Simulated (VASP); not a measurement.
# ZnS (P6_3mc) in VASP: a series of runs

Runs on ZnS. Level: r2SCAN. Tasks: single point.

All numbers are computed with VASP 6.6.1; they aren't measurements. Logs are shortened: lines on timing, memory, paths and dates and some standing lists are left out, and cuts for length are marked.

### Step 1. The cell of the first run

It takes space group P6_3mc (No. 186, hexagonal). Conventional cell: a = 3.817 Å, b = 3.817 Å, c = 6.184 Å, α = 90.00°, β = 90.00°, γ = 120.00°. Zn (site symmetry 3m) has 4 S at 2.33 Å within 3.1 Å. S (site symmetry 3m) has 4 Zn at 2.33 Å within 3.1 Å.

### Step 2. Single point, r2SCAN

File POSCAR:

```
ZnS
1.0
    3.8165042854      0.0000000000      0.0000000000
   -1.9082521427      3.3051896648      0.0000000000
    0.0000000000      0.0000000000      6.1835278102
Zn S
2 2
Direct
    0.3333333333      0.6666666667     -0.0007510503
    0.6666666667      0.3333333333      0.4992489497
    0.3333333333      0.6666666667      0.3757510503
    0.6666666667      0.3333333333      0.8757510503
```

File INCAR.step1:

```
SYSTEM = ZnS
PREC = Accurate
ENCUT = 550
ISMEAR = 0
SIGMA = 0.01
LREAL = .False.
LASPH = .True.
NELM = 120
NBANDS = 26
GGA = PE
ALGO = Normal
EDIFF = 1E-5
LWAVE = .True.
LCHARG = .False.
GGA_COMPAT = .False.
```

File INCAR.step2:

```
SYSTEM = ZnS
PREC = Accurate
ENCUT = 550
EDIFF = 1E-6
ISMEAR = 0
SIGMA = 0.01
LREAL = .False.
LASPH = .True.
NELM = 120
ALGO = Normal
ISIF = 2
LWAVE = .False.
LCHARG = .True.
METAGGA = R2SCAN
LMIXTAU = .True.
LELF = .True.
LVHAR = .True.
NBANDS = 26
ISTART = 1
GGA_COMPAT = .False.
```

File KPOINTS:

```
regular mesh
0
Gamma
  6 6 4
  0 0 0
```

Potentials or basis: VASP PAW PBE potentials, release 64 (Zn, S).

Command:

```console
$ cat potpaw_PBE.64/Zn/POTCAR potpaw_PBE.64/S/POTCAR > POTCAR
$ cp INCAR.step1 INCAR
$ mpirun -np 1 vasp_std > vasp.out
$ cp INCAR.step2 INCAR
$ mpirun -np 1 vasp_std > vasp.out
```

OUTCAR:

```text
SYSTEM = ZnS
   PREC = Accurate
   ENCUT = 550
   EDIFF = 1E-6
   ISMEAR = 0
   LREAL = .False.
   LASPH = .True.
   NELM = 120
   ISIF = 2
   METAGGA = R2SCAN
   ISTART = 1

 ion  position               nearest neighbor table
   1  0.333  0.667  0.999-   3 2.33   4 2.33   4 2.33   4 2.33
   2  0.667  0.333  0.499-   4 2.33   3 2.33   3 2.33   3 2.33
   3  0.333  0.667  0.376-   1 2.33   2 2.33   2 2.33   2 2.33
   4  0.667  0.333  0.876-   2 2.33   1 2.33   1 2.33   1 2.33

  LATTYP: Found a hexagonal cell.
 ALAT       =     3.8165042854
 C/A-ratio  =     1.6202072231

  Lattice vectors:

 A1 = (   3.8165042854,   0.0000000000,   0.0000000000)
 A2 = (  -1.9082521427,   3.3051896648,   0.0000000000)
 A3 = (   0.0000000000,   0.0000000000,   6.1835278102)

Analysis of symmetry for initial positions (statically):
=====================================================================
 Subroutine PRICEL returns:
 Original cell was already a primitive cell.

 Routine SETGRP: Setting up the symmetry group for a
 hexagonal supercell.

 Subroutine GETGRP returns: Found 12 space group operations
 (whereof  6 operations were pure point group operations)
 out of a pool of 24 trial point group operations.

The static configuration has the point symmetry C_3v.
 The point group associated with its full space group is C_6v.

Analysis of symmetry for dynamics (positions and initial velocities):
=====================================================================
 Subroutine PRICEL returns:
 Original cell was already a primitive cell.

 Routine SETGRP: Setting up the symmetry group for a
 hexagonal supercell.

 Subroutine GETGRP returns: Found 12 space group operations
 (whereof  6 operations were pure point group operations)
 out of a pool of 24 trial point group operations.

The dynamic configuration has the point symmetry C_3v.
 The point group associated with its full space group is C_6v.

 Subroutine INISYM returns: Found 12 space group operations
 (whereof  6 operations are pure point group operations),
 and found     1 'primitive' translations

----------------------------------------------------------------------------------------

                                     Primitive cell

  volume of cell :      78.0007

  direct lattice vectors                    reciprocal lattice vectors
     3.816504285  0.000000000  0.000000000     0.262019881  0.151277249  0.000000000
    -1.908252143  3.305189665  0.000000000     0.000000000  0.302554498  0.000000000
     0.000000000  0.000000000  6.183527810     0.000000000  0.000000000  0.161719981

  length of vectors
     3.816504285  3.816504285  6.183527810     0.302554498  0.302554498  0.161719981

  position of ions in fractional coordinates (direct lattice)
     0.333333333  0.666666667  0.999248950
     0.666666667  0.333333333  0.499248950
     0.333333333  0.666666667  0.375751050
     0.666666667  0.333333333  0.875751050

  ion indices of the primitive-cell ions
   primitive index   ion index
                 1           1
                 2           2
                 3           3
                 4           4

----------------------------------------------------------------------------------------

 KPOINTS: regular mesh

Automatic generation of k-mesh.
 Grid dimensions read from file:
 generate k-points for:    6    6    4

 Generating k-lattice:

  Cartesian coordinates                     Fractional coordinates (reciprocal lattice)
     0.043669980  0.025212875  0.000000000     0.166666667  0.000000000  0.000000000
     0.000000000  0.050425750  0.000000000     0.000000000  0.166666667  0.000000000
     0.000000000  0.000000000  0.040429995     0.000000000  0.000000000  0.250000000

  Length of vectors
     0.050425750  0.050425750  0.040429995

  Shift w.r.t. Gamma in fractional coordinates (k-lattice)
     0.000000000  0.000000000  0.000000000

 Subroutine IBZKPT returns following result:
 ===========================================

 Found     21 irreducible k-points:

 Following reciprocal coordinates:
            Coordinates               Weight
  0.000000  0.000000  0.000000      1.000000
  0.166667 -0.000000  0.000000      6.000000
  0.333333  0.000000  0.000000      6.000000
  0.500000 -0.000000  0.000000      3.000000
  0.166667  0.166667  0.000000      6.000000
  0.333333  0.166667  0.000000     12.000000
[... 13 lines left out ...]
  0.333333  0.166667  0.500000     12.000000
  0.333333  0.333333  0.500000      2.000000
   k-points           NKPTS =     21   k-points in BZ     NKDIM =     21   number of bands    NBANDS=     26
   number of dos      NEDOS =    301   number of ions     NIONS =      4
   total plane-waves  NPLWV =  43200
   dimension x,y,z NGX =    30 NGY =   30 NGZ =   48
   dimension x,y,z NGXF=    60 NGYF=   60 NGZF=   96
   ions per type =               2   2
   NGX,Y,Z   is equivalent  to a cutoff of  13.07, 13.07, 12.90 a.u.
   NGXF,Y,Z  is equivalent  to a cutoff of  26.14, 26.14, 25.81 a.u.
 SYSTEM =  ZnS
   PREC   = accura    normal or accurate (medium, high low for compatibility)
   ISTART =      1    job   : 0-new  1-cont  2-samecut
   ICHARG =      0    charge: 1-file 2-atom 10-const
   ISPIN  =      1    spin polarized calculation?
   LNONCOLLINEAR =      F non collinear calculations
   LSORBIT =      F    spin-orbit coupling
   LASPH  =      T    aspherical Exc in radial PAW
   ENCUT  =  550.0 eV  40.42 Ry    6.36 a.u.   7.30  7.30 11.82*2*pi/ulx,y,z
   NELM   =    120;   NELMIN=  2; NELMDL=  0     # of ELM steps
   EDIFF  = 0.1E-05   stopping-criterion for ELM
   LREAL  =      F    real-space projection
   EDIFFG = 0.1E-04   stopping-criterion for IOM
   NSW    =      0    number of steps for IOM
   IBRION =     -1    ionic relax: 0-MD 1-quasi-New 2-CG
   NFREE  =      0    steps in history (QN), initial steepest desc. (CG)
   ISIF   =      2    stress and relaxation
   ISYM   =      2    0-nonsym 1-usesym 2-fastsym
   POTIM  = 0.5000    time-step for ionic-motion
   TEBEG  =    0.0;   TEEND  =   0.0 temperature during run
   PSTRESS=    0.0 pullay stress
   NELECT =      36.0000    total number of electrons
   NUPDOWN=      -1.0000    fix difference up-down
   EMIN   =  10.00;   EMAX   =-10.00  energy-range for DOS
   EFERMI =   0.00;   METHOD = LEGACY
   ISMEAR =     0;   SIGMA  =   0.01  broadening in eV -4-tet -1-fermi 0-gaus
   EFERMI_NEDOS =   21; number of points for ismear=-14 and -15
   IALGO  =     38    algorithm
   IMIX   =      4    mixing-type and parameters
     AMIX     =   0.40;   BMIX     =  1.00
     AMIX_MAG =   1.60;   BMIX_MAG =  1.00
  volume/ion in A,a.u.               =      19.50       131.59
  Fermi-wavevector in a.u.,A,eV,Ry     =   1.265152  2.390791 21.777629  1.600611
  Thomas-Fermi vector in A             =   2.398420
   LORBIT       =      0    0 simple, 1 ext, 2 COOP (PROOUT), +10 PAW based schemes
   METAGGA = R2SCAN    functional components
   LHFCALC =     F    Hartree Fock is set to
   AEXX    =    0.0000 exact exchange contribution
   IVDW    =     0    specifies the selected vdW correction
   LEPSILON=     F    determine dielectric tensor
   LRPA    =     F    only Hartree local field effects (RPA)
 non-spin polarized calculation
 Gauss-broadening in eV      SIGMA  =   0.01
  energy-cutoff  :      550.00
  volume of cell :       78.00
 maximum number of plane-waves:      2316
 NGX is ok and might be reduce to    30

 number of electron      35.9999998 magnetization

 Free energy of the ion-electron system (eV)
  ---------------------------------------------------
  ext. energy  EPLUGINS =         0.00000000
  ---------------------------------------------------
  free energy    TOTEN  =       -37.71737445 eV

  energy without entropy =      -37.71737445  energy(sigma->0) =      -37.71737445

 E-fermi :   1.9808     XC(G=0): -10.3346

 val. band max:        1.9398250533   @ k =   0.0000   0.0000   0.0000
 cond. band min:       4.7843396231   @ k =   0.0000   0.0000   0.0000
 fundamental gap:      2.8445145698
 Fermi energy:         1.9808169268

 k-point     1 :       0.0000    0.0000    0.0000
  band No.  band energies     occupation
      1     -11.8250      2.00000
      2     -10.8301      2.00000
      3      -4.5853      2.00000
      4      -4.5787      2.00000
      5      -4.5787      2.00000
      6      -4.4876      2.00000
[... 18 lines left out ...]
     25      10.1650      0.00000
     26      11.9343      0.00000

 k-point     2 :       0.1667   -0.0000    0.0000
  band No.  band energies     occupation
      1     -11.6374      2.00000
      2     -10.7320      2.00000
      3      -4.5912      2.00000
      4      -4.5448      2.00000
      5      -4.5412      2.00000
      6      -4.4609      2.00000
[... 18 lines left out ...]
     25      10.7123      0.00000
     26      11.0159      0.00000

 k-point     3 :       0.3333    0.0000    0.0000
  band No.  band energies     occupation
      1     -11.1871      2.00000
      2     -10.5601      2.00000
      3      -4.5751      2.00000
      4      -4.4806      2.00000
      5      -4.4743      2.00000
      6      -4.3303      2.00000
[... 18 lines left out ...]
     25      11.2757      0.00000
     26      12.3447      0.00000

 k-point     4 :       0.5000   -0.0000    0.0000
  band No.  band energies     occupation
      1     -10.8751      2.00000
      2     -10.5305      2.00000
      3      -4.5594      2.00000
      4      -4.4597      2.00000
      5      -4.3133      2.00000
      6      -4.2903      2.00000
[... 18 lines left out ...]
     25      11.6456      0.00000
     26      14.1665      0.00000
[... 409 lines left out ...]
      1     -10.9699      2.00000
      2     -10.9699      2.00000
      3      -4.5551      2.00000
      4      -4.5551      2.00000
      5      -4.4458      2.00000
      6      -4.4458      2.00000
[... 18 lines left out ...]
     25      10.9048      0.00000
     26      10.9048      0.00000

 k-point    20 :       0.3333    0.1667    0.5000
  band No.  band energies     occupation
      1     -10.6970      2.00000
      2     -10.6970      2.00000
      3      -4.5114      2.00000
      4      -4.5114      2.00000
      5      -4.3697      2.00000
      6      -4.3697      2.00000
[... 18 lines left out ...]
     25      11.6336      0.00000
     26      11.6336      0.00000

 k-point    21 :       0.3333    0.3333    0.5000
  band No.  band energies     occupation
      1     -10.6034      2.00000
      2     -10.6034      2.00000
      3      -4.4384      2.00000
      4      -4.4384      2.00000
      5      -4.3928      2.00000
      6      -4.3928      2.00000
[... 18 lines left out ...]
     25      12.1830      0.00000
     26      12.1830      0.00000

------------------------ aborting loop because EDIFF is reached ----------------------------------------

  FORCE on cell =-STRESS in cart. coord.  units (eV):
  Direction    XX          YY          ZZ          XY          YZ          ZX
  --------------------------------------------------------------------------------------
  -------------------------------------------------------------------------------------
  Total        0.0165780      0.0165780      0.6710421      0.0000000      0.0000000      0.0000000
  in kB        0.3405204      0.3405204     13.7835750      0.0000000      0.0000000      0.0000000
  external PRESSURE =       4.8215386 kB  Pullay stress =       0.0000000 kB

 VOLUME and BASIS-vectors are now :
 -----------------------------------------------------------------------------
  energy-cutoff  :      550.00
  volume of cell :       78.00
      direct lattice vectors                 reciprocal lattice vectors
     3.816504285  0.000000000  0.000000000     0.262019881  0.151277249  0.000000000
    -1.908252143  3.305189665  0.000000000     0.000000000  0.302554498  0.000000000
     0.000000000  0.000000000  6.183527810     0.000000000  0.000000000  0.161719981

 POSITION                                       TOTAL-FORCE (eV/Angst)
 -----------------------------------------------------------------------------------
     -0.00000      2.20346      6.17888         0.000000     -0.000000     -0.002304
      1.90825      1.10173      3.08712        -0.000000      0.000000     -0.002304
     -0.00000      2.20346      2.32347        -0.000000      0.000000      0.002304
      1.90825      1.10173      5.41523         0.000000     -0.000000      0.002304
 -----------------------------------------------------------------------------------
    total drift:                               -0.000000      0.000000     -0.007904

  FREE ENERGIE OF THE ION-ELECTRON SYSTEM (eV)
  ---------------------------------------------------
  free  energy   TOTEN  =       -37.7173744549 eV

  energy  without entropy=      -37.7173744549  energy(sigma->0) =      -37.71737445
```

Wall time 4.5 min (1 thread of Intel Xeon (Emerald Rapids), shared host); peak memory 0.22 GiB.

Results:

* Free energy: -37.7174 eV
* Pressure: 0.5 GPa
* Band gap on the k mesh: 2.84 eV

Forces on the atoms (eV/Å):
```
Zn   0.000  0.000 -0.002
Zn   0.000  0.000 -0.002
S    0.000  0.000  0.002
S    0.000  0.000  0.002
```

Caveat: the PAW data sets were made with another functional, which shifts forces and pressure a little.

### Step 3. Single point, r2SCAN

POSCAR is that of step 2.

File INCAR.step1:

```
PREC     = Accurate       # precision mode
ENCUT    = 550            # plane-wave cutoff, eV
ISMEAR   = 0              # smearing method
SIGMA    = 0.01           # smearing width, eV
LREAL    = F              # projectors in reciprocal space
LASPH    = T              # aspherical terms in the spheres
NELM     = 120            # most SCF steps
NBANDS   = 26             # bands
GGA      = PE             # functional
ALGO     = Normal         # electronic algorithm
EDIFF    = 1E-5           # SCF threshold, eV
LWAVE    = T              # write WAVECAR
LCHARG   = F              # write CHGCAR
GGA_COMPAT= F
```

File INCAR.step2:

```
PREC     = Accurate       # precision mode
ENCUT    = 550            # plane-wave cutoff, eV
EDIFF    = 1E-6           # SCF threshold, eV
ISMEAR   = 0              # smearing method
SIGMA    = 0.01           # smearing width, eV
LREAL    = F              # projectors in reciprocal space
LASPH    = T              # aspherical terms in the spheres
NELM     = 120            # most SCF steps
ALGO     = Normal         # electronic algorithm
ISIF     = 2              # what is computed and relaxed
LWAVE    = F              # write WAVECAR
LCHARG   = T              # write CHGCAR
METAGGA  = R2SCAN         # meta-GGA
LMIXTAU  = T            
LELF     = T              # ELF
LVHAR    = T            
NBANDS   = 26             # bands
ISTART   = 1            
GGA_COMPAT= F
```

File KPOINTS:

```
Automatic mesh
0
Gamma
  6 6 4
```

Potentials or basis: VASP PAW PBE potentials, release 64 (Zn, S).

Command:

```console
$ cat potpaw_PBE.64/Zn/POTCAR potpaw_PBE.64/S/POTCAR > POTCAR
$ cp INCAR.step1 INCAR
$ mpirun -np 1 vasp_std > vasp.out
$ cp INCAR.step2 INCAR
$ mpirun -np 1 vasp_std > vasp.out
```

It took 2.8 min on 1 thread of Intel Xeon 8481C, shared host; peak memory 0.22 GiB.

It converged, with:

| Item | Value |
| --- | --- |
| Free energy | -37.7174 eV |
| Pressure | 0.5 GPa |
| Band gap on the k mesh | 2.84 eV |

Forces on the atoms (eV/Å):
```
Zn   0.000  0.000 -0.002
Zn   0.000  0.000 -0.002
S    0.000  0.000  0.002
S    0.000  0.000  0.002
```

Stress tensor (GPa, compression positive):
```
0.03 0.00 0.00
0.00 0.03 0.00
0.00 0.00 1.38
```

Levels at points of the mesh, in eV from the valence-band top:
| k point | band 15 | band 16 | band 17 | band 18 | band 19 | band 20 | band 21 | band 22 |
| --- | --- | --- | --- | --- | --- | --- | --- | --- |
| (0.00, 0.00, 0.00) | -0.95 | -0.02 | 0.00 | 0.00 | 2.84 | 3.53 | 6.75 | 6.75 |
| (0.50, 0.00, 0.00) | -3.35 | -2.35 | -1.70 | -0.91 | 3.99 | 4.83 | 5.53 | 7.40 |
| (0.00, 0.00, 0.50) | -0.50 | -0.50 | -0.50 | -0.50 | 4.08 | 4.08 | 7.21 | 7.21 |
| (0.50, 0.00, 0.50) | -1.68 | -1.68 | -1.62 | -1.62 | 4.01 | 4.01 | 5.68 | 5.68 |

Caveat: the PAW data sets were made with another functional, which shifts forces and pressure a little.
